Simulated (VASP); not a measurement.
Wanted: the native input for a VASP 6.6.1 run.

| Item | Value |
| --- | --- |
| Task | single point |
| Functional | PBEsol |
| Potentials or basis | VASP PAW PBE potentials, release 64 (Mg, B) |
| Cutoff | 600 eV |
| k mesh | 15 × 15 × 12 |
| Occupations | gaussian, width 0.1 eV |
| Spin | no spin polarisation |
| Dipole correction | no |
| Further INCAR settings | ALGO = Normal; EDIFF = 1e-06; NBANDS = 11; ISYM = 0 |

The structure of MgB2 lies in POSCAR:

```
MgB2
1.0
    3.1552461716      0.0000000000      0.0000000000
   -1.5776230858      2.7325233398      0.0000000000
    0.0000000000      0.0000000000      3.8145987100
Mg B
1 2
Direct
    0.0000000000      0.0000000000      0.0000000000
    0.3333333333      0.6666666667      0.5000000000
    0.6666666667      0.3333333333      0.5000000000
```

The input as run:

INCAR

```
SYSTEM = MgB2
PREC = Accurate
ENCUT = 600
EDIFF = 1E-6
ISMEAR = 0
SIGMA = 0.1
LREAL = .False.
LASPH = .True.
NELM = 120
ALGO = Normal
ISIF = 2
LWAVE = .False.
LCHARG = .True.
GGA = PS
LELF = .True.
LVHAR = .True.
NBANDS = 11
ISYM = 0
GGA_COMPAT = .False.
```

KPOINTS

```
Automatic mesh
0
Gamma
  15 15 12
  0 0 0
```

Potentials or basis: VASP PAW PBE potentials, release 64 (Mg, B).

Run with:

```console
$ cat potpaw_PBE.64/Mg/POTCAR potpaw_PBE.64/B/POTCAR > POTCAR
$ mpirun -np 1 vasp_std > vasp.out
```

It gave:

```yaml
Pressure: -15.5 GPa
Band_gap_on_the_k_mesh: zero (bands 4 and 5 overlap by 3.21 eV)
```

Caveat: the stress differs along the axes, from -20 to -13 GPa; the PAW data sets were made with another functional, which shifts forces and pressure a little.

It took 13 min on 1 thread of Oxide Virtual Turin-like Processor (shared host), peak memory 0.66 GiB.
